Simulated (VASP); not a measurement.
Be3Te4:

```
CELL_PARAMETERS angstrom
9.73000 0.00000 0.00000
-4.86500 8.42643 0.00000
0.00000 0.00000 3.72000
ATOMIC_POSITIONS crystal
Be 0.40600 0.17400 0.75000
Be 0.76800 0.59400 0.75000
Be 0.82600 0.23200 0.75000
Be 0.23200 0.40600 0.25000
Be 0.17400 0.76800 0.25000
Be 0.59400 0.82600 0.25000
Te 0.66667 0.33333 0.75000
Te 0.96900 0.29900 0.25000
Te 0.70100 0.67000 0.25000
Te 0.33000 0.03100 0.25000
Te 0.33333 0.66667 0.25000
Te 0.29900 0.33000 0.75000
Te 0.67000 0.96900 0.75000
Te 0.03100 0.70100 0.75000
```

| Item | Value |
| --- | --- |
| Program | VASP 6.6.1 |
| Task | relaxation of cell and atoms |
| Functional | PBE |
| Potentials or basis | VASP PAW PBE potentials, release 64 (Be, Te) |
| Cutoff | 600 eV |
| k mesh | 2 × 2 × 4 |
| Occupations | gaussian, width 0.2 eV |
| Spin | no spin polarisation |

At the start: pressure 17.2 GPa; volume 21.79 Å³/atom.

Where does the relaxation end?

Over 14 steps the energy falls by 278.3 meV/atom and the volume is 27.82 Å³/atom (+27.7 %); space group P6_3/m (No. 176, to 0.1 Å) before and after.

Step by step:
```tsv
step	energy change (eV)	largest force (eV/Å)	pressure (GPa)	volume (Å³)
1	0.0000	0.3888	17.24	305.00
2	-3.5308	0.1317	-2.66	420.58
3	-3.7860	0.1497	0.11	389.63
4	-3.7868	0.1479	-0.09	391.47
5	-3.8070	0.1455	-0.04	391.23
6	-3.8149	0.1615	0.03	390.94
7	-3.8307	0.1319	-0.01	391.12
8	-3.8414	0.1943	-0.09	391.43
9	-3.8557	0.1629	-0.02	390.61
10	-3.8802	0.1024	0.16	388.17
11	-3.8819	0.1166	0.22	387.31
12	-3.8887	0.0853	-0.23	391.23
13	-3.8888	0.0869	-0.20	390.99
14	-3.8956	0.0408	-0.04	389.47
```

Final structure:
```yaml
crystal:
  lattice:
    - [10.65228, 0.00000, 0.00000]
    - [-5.32614, 9.22515, 0.00000]
    - [0.00000, 0.00000, 3.96327]
  atoms:
    - { symbol: Be, position: [0.40138, 0.17557, 0.75000] }
    - { symbol: Be, position: [0.77419, 0.59862, 0.75000] }
    - { symbol: Be, position: [0.82443, 0.22581, 0.75000] }
    - { symbol: Be, position: [0.22581, 0.40138, 0.25000] }
    - { symbol: Be, position: [0.17557, 0.77419, 0.25000] }
    - { symbol: Be, position: [0.59862, 0.82443, 0.25000] }
    - { symbol: Te, position: [0.66667, 0.33333, 0.75000] }
    - { symbol: Te, position: [0.96766, 0.31507, 0.25000] }
    - { symbol: Te, position: [0.68493, 0.65260, 0.25000] }
    - { symbol: Te, position: [0.34740, 0.03234, 0.25000] }
    - { symbol: Te, position: [0.33333, 0.66667, 0.25000] }
    - { symbol: Te, position: [0.31507, 0.34740, 0.75000] }
    - { symbol: Te, position: [0.65260, 0.96766, 0.75000] }
    - { symbol: Te, position: [0.03234, 0.68493, 0.75000] }
```

Caveat: the k points lie up to 0.40 Å⁻¹ apart in the final cell, too coarse for converged energies and pressures of a metal; the volume moved by over 15 % at a fixed basis, so the end points are rough; the relaxation stopped at a loose force limit of 0.08 eV/Å, so its end isn't a converged minimum.

Time and hardware: the PBE cell relaxation behind this (14 atoms in its input) took 28 min of wall time on one MPI rank of Intel Xeon Platinum 8259CL (Skylake/Cascade Lake). Command: `mpirun -np 1 vasp_std > vasp.out`. The host was shared with other jobs, which can slow a run.
